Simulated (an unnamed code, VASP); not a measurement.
## Al: VASP beside the unnamed code

The input INCAR:

```
ALGO = Normal
EDIFF = 1E-6
ENCUT = 520
ISIF = 2
ISMEAR = -1
LASPH = T
LCHARG = F
LREAL = F
LWAVE = F
NBANDS = 10
NELM = 60
PREC = Accurate
SIGMA = 0.1
```

Contents of KPOINTS:

```
k-points
0
Gamma
  18 18 12
```

The input POSCAR:

```
Al
1.0
   -3.1643211438      2.7725037496      1.3154737465
    2.7725037496     -3.1643211438      1.3154737465
    2.2993612592      2.2993612592     -2.0330880218
Al
2
Direct
    0.9895142962      0.0104857038      0.0000000000
    0.7604857038      0.2395142962      0.5000000000
```

Input for the unnamed code:

```yaml
crystal:
  lattice:
    - [-3.1643211438, 2.7725037496, 1.3154737465]
    - [2.7725037496, -3.1643211438, 1.3154737465]
    - [2.2993612592, 2.2993612592, -2.0330880218]
  atoms:
    - { symbol: Al, position: [0.9895142962, 0.0104857038, 0.0] }
    - { symbol: Al, position: [0.7604857038, 0.2395142962, 0.5] }
hamiltonian:
  xc: lda
  pseudopotentials:
    kind: paw
    paw:
      Al: "pseudopotentials/Al.paw"
basis:
  ecutwfc: 420
  fft_grid_basis: typed
kpoints:
  mp_grid: { grid: [18, 18, 12], shift: [0, 0, 0] }
magnetization:
  spin_polarized: false
scf:
  occupations: { method: fermi_dirac, width: 0.1 }
  lower_state_search: "off"
output:
  stress: true
```

Alike in both runs: task single point; functional LDA; k mesh 18 × 18 × 12; occupations fermi-dirac, width 0.1 eV; no spin polarisation.

```csv
,VASP,unnamed code
version,VASP 6.6.1,unnamed code
potentials or method,"VASP PAW LDA potentials, release 64 (Al), cutoff 520 eV","plane waves (420 eV) with PAW, scalar-relativistic"
valence electrons in the cell,6,6
```

```tsv
	VASP	unnamed code	unnamed code less VASP
pressure (GPa)	7.7	7.6	-0.13
traceless stress, the component that is largest in VASP (GPa)	-0.25	-0.25	+0.005
```

LDA's correlation is that of Perdew and Zunger in VASP and of Perdew and Wang (1992) in the unnamed code.
